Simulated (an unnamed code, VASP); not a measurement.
One calculation of Rh, two programs

The input INCAR:

```
SYSTEM = Rh
ALGO = Fast
EDIFF = 1E-6
ENCUT = 520
GGA = PS
ISIF = 2
ISMEAR = 0
LASPH = .True.
LCHARG = .True.
LELF = .True.
LREAL = .False.
LVHAR = .True.
LWAVE = .False.
NBANDS = 22
NELM = 60
PREC = Accurate
SIGMA = 0.15
```

Contents of KPOINTS:

```
k-points
0
Gamma
  24 24 14
  0 0 0
```

The input POSCAR:

```
Rh
1.0
    2.6887360848      0.0000000000      0.0000000000
   -1.3443680424      2.3285137535      0.0000000000
    0.0000000000      0.0000000000      4.3290202437
Rh
2
Direct
    0.6666666667      0.3333333333      0.7742549108
    0.3333333333      0.6666666667      0.2257450892
```

Input for the unnamed code:

```yaml
crystal:
  lattice:
    - [2.6887360848, 0.0, 0.0]
    - [-1.3443680424, 2.3285137535, 0.0]
    - [0.0, 0.0, 4.3290202437]
  atoms:
    - { symbol: Rh, position: [0.6666666667, 0.3333333333, 0.7742549108] }
    - { symbol: Rh, position: [0.3333333333, 0.6666666667, 0.2257450892] }
basis:
  ecutwfc: 420
kpoints:
  mp_grid: { grid: [24, 24, 14] }
hamiltonian:
  xc: pbesol
scf:
  occupations: { method: gaussian, width: 0.15 }
output:
  forces: true
  stress: true
  eigenvalues: true
```

Change from the starting cell: mode 6 (253.4 1/cm) frozen in, largest displacement +0.105 Å.

Alike in both runs: task single point; functional PBEsol; k mesh 24 × 24 × 14; occupations gaussian, width 0.15 eV; no spin polarisation.

|  | VASP | unnamed code |
| --- | --- | --- |
| version | VASP 6.6.1 | unnamed code |
| potentials or method | VASP PAW PBE potentials, release 64 (Rh_pv) | scalar-relativistic, plane waves, PAW |
| plane-wave cutoff (eV) | 520 | 420 |
| valence electrons in the cell | 30 | 34 |

The unnamed code gave:

* gap on the k mesh at the Fermi level (eV): none
* pressure (GPa): 7.7
* traceless stress, the component that is largest in VASP (GPa): 4.02
* rms of the force components (eV/Å): 1.512

Question: Which values does VASP return?

Answer: gap on the k mesh at the Fermi level (eV): none; pressure (GPa): 7.9; traceless stress, the component that is largest in VASP (GPa): 4.11; rms of the force components (eV/Å): 1.521.

VASP's potentials were made for PBE, not for PBEsol. Atom by atom the forces differ by 0.009 eV/Å (rms over components). A gap of «none» marks a metal or a gap that the smearing closes. VASP's potentials hold 30 valence electrons a cell and the unnamed code's 34, so a difference there can come from the potentials and not from the codes.

How long it took:

|  | unnamed code | VASP |
| --- | --- | --- |
| wall time | 9.5 s | not given |
| run on | 2 threads | 1 core |
| processor | Arm Neoverse V2 | Intel Xeon 6975P-C (Granite Rapids) |
| launch command | `dft run input.yaml --threads 2 --pin off --max-ram 5120MiB --backend cpu --events-out ev --progress --plain --runs-dir out` | `mpirun -np 1 vasp_std > vasp.out` |

Each time is that of a single run on a shared host, so it is rough. A run may also have computed things that aren't shown. The unnamed code was a development build. These times show the scale of the cost.
